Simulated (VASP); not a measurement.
A run of VASP 6.6.1 is set up as follows.

The input INCAR:

```
PREC = Accurate ; ENCUT = 400
EDIFF = 1E-6 ; ISMEAR = -1
SIGMA = 0.05 ; LREAL = False
LASPH = True ; NELM = 120
ALGO = Normal ; ISIF = 2
LWAVE = False ; LCHARG = False
GGA = PS ; NBANDS = 48
GGA_COMPAT = False
```

KPOINTS

```
regular mesh
0
Gamma
  2 2 2
```

File POSCAR:

```
Si
1.0
    0.0000000000      5.4300000000      5.4300000000
    5.4300000000      0.0000000000      5.4300000000
    5.4300000000      5.4300000000      0.0000000000
Si
17
Direct
   -0.0887292818     -0.0112338858      0.1269613260
    0.0876058932      0.1074585635      0.1658011050
   -0.0092541436      0.0380202578      0.5200460405
    0.0738029466      0.0983701657      0.7250000000
   -0.0605709024      0.4809208103      0.0321178637
    0.0544935543      0.6026519337      0.1686924494
   -0.0475690608      0.4855064457      0.5610865562
    0.1129558011      0.6405432781      0.6515745856
    0.4430662983      0.0307458564     -0.0228268877
    0.6611786372      0.2168139963     -0.0960405157
    0.4336279926      0.0123020258      0.5310497238
    0.6192265193      0.1304051565      0.5988950276
    0.4324769797      0.5377624309      0.0007642726
    0.5800000000      0.6413996317      0.1333517495
    0.4841804788      0.5070902394      0.4974953959
    0.5835819521      0.6211141805      0.6443370166
    0.3786279926      0.1700276243      0.2178360958
```

Potentials or basis: VASP PAW PBE potentials, release 64 (Si).

Run with:

```sh
$ cat potpaw_PBE.64/Si/POTCAR > POTCAR
$ mpirun -np 1 vasp_std > vasp.out
```

Task: Predict the band gap on the k mesh.

Result: Zero (bands 34 and 35 overlap by 0.21 eV).

Task: Predict the largest force.

Result: 3.529 eV/Å.

Task: What does it give for the pressure?

Result: 2.3 GPa.

Forces on the atoms (eV/Å):
```
Si  -1.919 -2.167 -2.020
Si   0.973 -0.112  1.680
Si  -0.618  0.417 -1.633
Si   1.440  0.160  0.533
Si  -0.589  0.187  1.461
Si   0.810  0.828  0.058
Si  -0.346  0.452  1.229
Si  -0.066 -0.962 -1.117
Si  -1.817  0.354 -0.490
Si  -0.759  1.276  0.941
Si  -0.352  1.543 -0.005
Si   0.305 -0.160 -0.061
Si   1.252  0.423 -0.968
Si   0.026 -1.191  0.005
Si   0.063 -0.143 -1.029
Si   0.141 -0.498  1.399
Si   1.454 -0.409  0.019
```

Caveat: the k points lie up to 0.50 Å⁻¹ apart; the PAW data sets were made with another functional, which shifts forces and pressure a little.

The PBEsol single point behind this (17 atoms in its input) took 1.9 min of wall time on one MPI rank of Intel Xeon 8481C. The host was shared, so the time is rough.
